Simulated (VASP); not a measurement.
# LiCl (Fm-3m) in VASP: notebook

The runs below take LiCl through single point, with r2SCAN.

All numbers are computed with VASP 6.6.1; they aren't measurements. Logs are shortened: lines on timing, memory, paths and dates and some standing lists are left out, and cuts for length are marked.

## (1) The cell of the first run

It takes space group Fm-3m (No. 225, cubic). Conventional cell: a = 5.112 Å, b = 5.112 Å, c = 5.112 Å, α = 90.00°, β = 90.00°, γ = 90.00°. Within 3.4 Å of Cl (site symmetry m-3m) lie 6 Li at 2.56 Å. Within 3.4 Å of Li (site symmetry m-3m) lie 6 Cl at 2.56 Å.

## (2) Single point, r2SCAN

POSCAR reads:

```
LiCl
1.0
    0.0000000000      2.5561873184      2.5561873184
    2.5561873184      0.0000000000      2.5561873184
    2.5561873184      2.5561873184      0.0000000000
Cl Li
1 1
Direct
    0.5000000000      0.5000000000      0.5000000000
    0.0000000000      0.0000000000      0.0000000000
```

INCAR.step1 reads:

```
PREC = Accurate
ENCUT = 830
ISMEAR = 1
SIGMA = 0.0811
LREAL = False
LASPH = True
NELM = 120
NBANDS = 12
GGA = PE
ALGO = Normal
EDIFF = 1E-5
LWAVE = True
LCHARG = False
GGA_COMPAT = False
```

INCAR.step2 reads:

```
PREC = Accurate
ENCUT = 830
EDIFF = 1E-6
ISMEAR = 1
SIGMA = 0.0811
LREAL = False
LASPH = True
NELM = 120
ALGO = Normal
ISIF = 2
LWAVE = False
LCHARG = False
METAGGA = R2SCAN
LMIXTAU = True
NBANDS = 12
ISTART = 1
GGA_COMPAT = False
```

KPOINTS reads:

```
regular mesh
0
Gamma
  6 6 6
```

Potentials or basis: VASP PAW PBE potentials, release 64 (Cl, Li_sv).

The run is started by

```bash
$ cat potpaw_PBE.64/Cl/POTCAR potpaw_PBE.64/Li_sv/POTCAR > POTCAR
$ cp INCAR.step1 INCAR
$ mpirun -np 1 vasp_std > vasp.out
$ cp INCAR.step2 INCAR
$ mpirun -np 1 vasp_std > vasp.out
```

OUTCAR:

```text
PREC = Accurate
   ENCUT = 830
   EDIFF = 1E-6
   ISMEAR = 1
   LREAL = False
   LASPH = True
   NELM = 120
   ISIF = 2
   METAGGA = R2SCAN
   ISTART = 1

 ion  position               nearest neighbor table
   1  0.500  0.500  0.500-   2 2.56   2 2.56   2 2.56   2 2.56   2 2.56   2 2.56
   2  0.000  0.000  0.000-   1 2.56   1 2.56   1 2.56   1 2.56   1 2.56   1 2.56

  LATTYP: Found a face centered cubic cell.
 ALAT       =     5.1123746368

  Lattice vectors:

 A1 = (   0.0000000000,   2.5561873184,   2.5561873184)
 A2 = (   2.5561873184,   0.0000000000,   2.5561873184)
 A3 = (   2.5561873184,   2.5561873184,   0.0000000000)

Analysis of symmetry for initial positions (statically):
=====================================================================
 Subroutine PRICEL returns:
 Original cell was already a primitive cell.

 Routine SETGRP: Setting up the symmetry group for a
 face centered cubic supercell.

 Subroutine GETGRP returns: Found 48 space group operations
 (whereof 48 operations were pure point group operations)
 out of a pool of 48 trial point group operations.

The static configuration has the point symmetry O_h .

Analysis of symmetry for dynamics (positions and initial velocities):
=====================================================================
 Subroutine PRICEL returns:
 Original cell was already a primitive cell.

 Routine SETGRP: Setting up the symmetry group for a
 face centered cubic supercell.

 Subroutine GETGRP returns: Found 48 space group operations
 (whereof 48 operations were pure point group operations)
 out of a pool of 48 trial point group operations.

The dynamic configuration has the point symmetry O_h .

 Subroutine INISYM returns: Found 48 space group operations
 (whereof 48 operations are pure point group operations),
 and found     1 'primitive' translations

----------------------------------------------------------------------------------------

                                     Primitive cell

  volume of cell :      33.4047

  direct lattice vectors                    reciprocal lattice vectors
     0.000000000  2.556187318  2.556187318    -0.195603818  0.195603818  0.195603818
     2.556187318  0.000000000  2.556187318     0.195603818 -0.195603818  0.195603818
     2.556187318  2.556187318  0.000000000     0.195603818  0.195603818 -0.195603818

  length of vectors
     3.614994774  3.614994774  3.614994774     0.338795752  0.338795752  0.338795752

  position of ions in fractional coordinates (direct lattice)
     0.500000000  0.500000000  0.500000000
     0.000000000  0.000000000  0.000000000

  ion indices of the primitive-cell ions
   primitive index   ion index
                 1           1
                 2           2

----------------------------------------------------------------------------------------

 KPOINTS: regular mesh

Automatic generation of k-mesh.
 Grid dimensions read from file:
 generate k-points for:    6    6    6

 Generating k-lattice:

  Cartesian coordinates                     Fractional coordinates (reciprocal lattice)
    -0.032600636  0.032600636  0.032600636     0.166666667  0.000000000  0.000000000
     0.032600636 -0.032600636  0.032600636     0.000000000  0.166666667  0.000000000
     0.032600636  0.032600636 -0.032600636     0.000000000  0.000000000  0.166666667

  Length of vectors
     0.056465959  0.056465959  0.056465959

  Shift w.r.t. Gamma in fractional coordinates (k-lattice)
     0.000000000  0.000000000  0.000000000

 Subroutine IBZKPT returns following result:
 ===========================================

 Found     16 irreducible k-points:

 Following reciprocal coordinates:
            Coordinates               Weight
  0.000000  0.000000  0.000000      1.000000
  0.166667  0.000000  0.000000      8.000000
  0.333333  0.000000  0.000000      8.000000
  0.500000  0.000000  0.000000      4.000000
  0.166667  0.166667  0.000000      6.000000
  0.333333  0.166667  0.000000     24.000000
[... 8 lines left out ...]
 -0.333333  0.333333  0.166667     24.000000
 -0.333333  0.500000  0.166667     12.000000
   k-points           NKPTS =     16   k-points in BZ     NKDIM =     16   number of bands    NBANDS=     12
   number of dos      NEDOS =    301   number of ions     NIONS =      2
   total plane-waves  NPLWV =  46656
   dimension x,y,z NGX =    36 NGY =   36 NGZ =   36
   dimension x,y,z NGXF=    72 NGYF=   72 NGZF=   72
   ions per type =               1   1
   NGX,Y,Z   is equivalent  to a cutoff of  16.56, 16.56, 16.56 a.u.
   NGXF,Y,Z  is equivalent  to a cutoff of  33.11, 33.11, 33.11 a.u.
 SYSTEM =  unknown system
   PREC   = accura    normal or accurate (medium, high low for compatibility)
   ISTART =      1    job   : 0-new  1-cont  2-samecut
   ICHARG =      0    charge: 1-file 2-atom 10-const
   ISPIN  =      1    spin polarized calculation?
   LNONCOLLINEAR =      F non collinear calculations
   LSORBIT =      F    spin-orbit coupling
   LASPH  =      T    aspherical Exc in radial PAW
   ENCUT  =  830.0 eV  61.00 Ry    7.81 a.u.   8.49  8.49  8.49*2*pi/ulx,y,z
   NELM   =    120;   NELMIN=  2; NELMDL=  0     # of ELM steps
   EDIFF  = 0.1E-05   stopping-criterion for ELM
   LREAL  =      F    real-space projection
   EDIFFG = 0.1E-04   stopping-criterion for IOM
   NSW    =      0    number of steps for IOM
   IBRION =     -1    ionic relax: 0-MD 1-quasi-New 2-CG
   NFREE  =      0    steps in history (QN), initial steepest desc. (CG)
   ISIF   =      2    stress and relaxation
   ISYM   =      2    0-nonsym 1-usesym 2-fastsym
   POTIM  = 0.5000    time-step for ionic-motion
   TEBEG  =    0.0;   TEEND  =   0.0 temperature during run
   PSTRESS=    0.0 pullay stress
   NELECT =      10.0000    total number of electrons
   NUPDOWN=      -1.0000    fix difference up-down
   EMIN   =  10.00;   EMAX   =-10.00  energy-range for DOS
   EFERMI =   0.00;   METHOD = LEGACY
   ISMEAR =     1;   SIGMA  =   0.08  broadening in eV -4-tet -1-fermi 0-gaus
   EFERMI_NEDOS =   21; number of points for ismear=-14 and -15
   IALGO  =     38    algorithm
   IMIX   =      4    mixing-type and parameters
     AMIX     =   0.40;   BMIX     =  1.00
     AMIX_MAG =   1.60;   BMIX_MAG =  1.00
  volume/ion in A,a.u.               =      16.70       112.71
  Fermi-wavevector in a.u.,A,eV,Ry     =   1.095146  2.069527 16.318086  1.199346
  Thomas-Fermi vector in A             =   2.231464
   LORBIT       =      0    0 simple, 1 ext, 2 COOP (PROOUT), +10 PAW based schemes
   METAGGA = R2SCAN    functional components
   LHFCALC =     F    Hartree Fock is set to
   AEXX    =    0.0000 exact exchange contribution
   IVDW    =     0    specifies the selected vdW correction
   LEPSILON=     F    determine dielectric tensor
   LRPA    =     F    only Hartree local field effects (RPA)
 non-spin polarized calculation
 Methfessel and Paxton  Order N= 1 SIGMA  =   0.08
  energy-cutoff  :      830.00
  volume of cell :       33.40
 maximum number of plane-waves:      1837
 NGX is ok and might be reduce to    36

 number of electron      10.0000002 magnetization

 Free energy of the ion-electron system (eV)
  ---------------------------------------------------
  ext. energy  EPLUGINS =         0.00000000
  ---------------------------------------------------
  free energy    TOTEN  =       -12.58786650 eV

  energy without entropy =      -12.58885648  energy(sigma->0) =      -12.58819649

 E-fermi :   0.2828     XC(G=0):  -9.2087

 val. band max:        0.2631181207   @ k =   0.0000   0.0000   0.0000
 cond. band min:       7.6205596352   @ k =   0.0000   0.0000   0.0000
 fundamental gap:      7.3574415145
 Fermi energy:         0.2827668186

 k-point     1 :       0.0000    0.0000    0.0000
  band No.  band energies     occupation
      1     -44.5262      2.00000
      2     -13.7562      2.00000
      3       0.2631      1.39703
      4       0.2631      1.39703
      5       0.2631      1.39702
      6       7.6206      0.00000
      7      12.9358      0.00000
      8      12.9358      0.00000
      9      12.9358      0.00000
     10      15.6705      0.00000
     11      15.6705      0.00000
     12      16.1744      0.00000

 k-point     2 :       0.1667    0.0000    0.0000
  band No.  band energies     occupation
      1     -44.5255      2.00000
      2     -13.6195      2.00000
      3      -0.6018      2.00000
      4       0.1883      2.06973
      5       0.1883      2.06973
      6       8.2795      0.00000
      7      11.9965      0.00000
      8      12.6223      0.00000
      9      12.6223      0.00000
     10      14.3065      0.00000
     11      14.3065      0.00000
     12      16.7817      0.00000

 k-point     3 :       0.3333    0.0000    0.0000
  band No.  band energies     occupation
      1     -44.5241      2.00000
      2     -13.3223      2.00000
      3      -2.0044      2.00000
      4       0.0497      2.00037
      5       0.0497      2.00037
      6       8.1646      0.00000
      7      11.1385      0.00000
      8      11.1385      0.00000
      9      13.0888      0.00000
     10      16.2348      0.00000
     11      16.2348      0.00000
     12      17.5938      0.00000
[... 166 lines left out ...]
 k-point    15 :      -0.3333    0.3333    0.1667
  band No.  band energies     occupation
      1     -44.5228      2.00000
      2     -12.9752      2.00000
      3      -2.1666      2.00000
      4      -1.5191      2.00000
      5      -0.5498      2.00000
      6      10.0284      0.00000
      7      10.4961      0.00000
      8      12.1532      0.00000
      9      12.3933      0.00000
     10      16.5281      0.00000
     11      17.5914      0.00000
     12      19.7369      0.00000

 k-point    16 :      -0.3333    0.5000    0.1667
  band No.  band energies     occupation
      1     -44.5226      2.00000
      2     -12.9078      2.00000
      3      -2.3408      2.00000
      4      -1.4426      2.00000
      5      -0.8388      2.00000
      6       9.9237      0.00000
      7      10.3903      0.00000
      8      12.6347      0.00000
      9      12.7064      0.00000
     10      16.5521      0.00000
     11      18.6916      0.00000
     12      19.8518      0.00000

------------------------ aborting loop because EDIFF is reached ----------------------------------------

  FORCE on cell =-STRESS in cart. coord.  units (eV):
  Direction    XX          YY          ZZ          XY          YZ          ZX
  --------------------------------------------------------------------------------------
  -------------------------------------------------------------------------------------
  Total       -0.1008461     -0.1008461     -0.1008461     -0.0000000      0.0000000      0.0000000
  in kB       -4.8368406     -4.8368406     -4.8368406     -0.0000000      0.0000000      0.0000000
  external PRESSURE =      -4.8368406 kB  Pullay stress =       0.0000000 kB

 VOLUME and BASIS-vectors are now :
 -----------------------------------------------------------------------------
  energy-cutoff  :      830.00
  volume of cell :       33.40
      direct lattice vectors                 reciprocal lattice vectors
     0.000000000  2.556187318  2.556187318    -0.195603818  0.195603818  0.195603818
     2.556187318  0.000000000  2.556187318     0.195603818 -0.195603818  0.195603818
     2.556187318  2.556187318  0.000000000     0.195603818  0.195603818 -0.195603818

 POSITION                                       TOTAL-FORCE (eV/Angst)
 -----------------------------------------------------------------------------------
      2.55619      2.55619      2.55619         0.000000     -0.000000      0.000000
      0.00000      0.00000      0.00000        -0.000000      0.000000     -0.000000
 -----------------------------------------------------------------------------------
    total drift:                                0.000000      0.000000      0.000000

  FREE ENERGIE OF THE ION-ELECTRON SYSTEM (eV)
  ---------------------------------------------------
  free  energy   TOTEN  =       -12.5878665005 eV

  energy  without entropy=      -12.5888564832  energy(sigma->0) =      -12.58819649
```

It took 53 s on 1 thread of Intel Xeon 8481C, shared host; peak memory 0.21 GiB.

What came out:

| Quantity | Value |
| --- | --- |
| Free energy | -12.5879 eV |
| Pressure | -0.5 GPa |
| Band gap on the k mesh | 7.36 eV |

Caveat: the PAW data sets were made with another functional, which shifts forces and pressure a little. A k mesh can miss the band edges.

## (3) Single point, r2SCAN

POSCAR reads:

```
LiCl
1.0
    0.0000000000      2.5565509898      2.5565509898
    2.5565509898      0.0000000000      2.5565509898
    2.5565509898      2.5565509898      0.0000000000
Cl Li
1 1
Direct
    0.5000000000      0.5000000000      0.5000000000
    0.0000000000      0.0000000000      0.0000000000
```

INCAR.step1 reads:

```
PREC = Accurate ; ENCUT = 830
ISMEAR = 0 ; SIGMA = 0.1
LREAL = F ; LASPH = T
NELM = 120 ; NBANDS = 12
GGA = PE ; ALGO = Normal
EDIFF = 1E-5 ; LWAVE = T
LCHARG = F ; GGA_COMPAT = F
```

INCAR.step2 reads:

```
PREC = Accurate ; ENCUT = 830
EDIFF = 1E-6 ; ISMEAR = 0
SIGMA = 0.1 ; LREAL = F
LASPH = T ; NELM = 120
ALGO = Normal ; ISIF = 2
LWAVE = F ; LCHARG = F
METAGGA = R2SCAN ; LMIXTAU = T
NBANDS = 12 ; ISTART = 1
GGA_COMPAT = F
```

KPOINTS reads:

```
Automatic mesh
0
Gamma
  6 6 6
```

Potentials or basis: VASP PAW PBE potentials, release 64 (Cl, Li_sv).

The run is started by

```bash
$ cat potpaw_PBE.64/Cl/POTCAR potpaw_PBE.64/Li_sv/POTCAR > POTCAR
$ cp INCAR.step1 INCAR
$ mpirun -np 1 vasp_std > vasp.out
$ cp INCAR.step2 INCAR
$ mpirun -np 1 vasp_std > vasp.out
```

Wall time 41 s (1 thread of Intel Xeon 8481C, shared host); peak memory 0.21 GiB.

The run converged. Its results:

```yaml
Free_energy: -12.5882 eV
Pressure: -0.5 GPa
Band_gap_on_the_k_mesh: 7.35 eV
```

Levels at points of the mesh, in eV from the valence-band top:
```
           k point  band 2  band 3  band 4  band 5  band 6  band 7  band 8  band 9
(0.00, 0.00, 0.00)  -14.02    0.00    0.00    0.00    7.35   12.67   12.67   12.67
(0.50, 0.00, 0.00)  -13.42   -2.88   -0.28   -0.28    7.55   10.31   10.31   14.31
(0.50, 0.50, 0.00)  -13.16   -2.98   -1.14   -1.14    8.79    8.92   13.66   15.49
```

Caveat: the PAW data sets were made with another functional, which shifts forces and pressure a little.
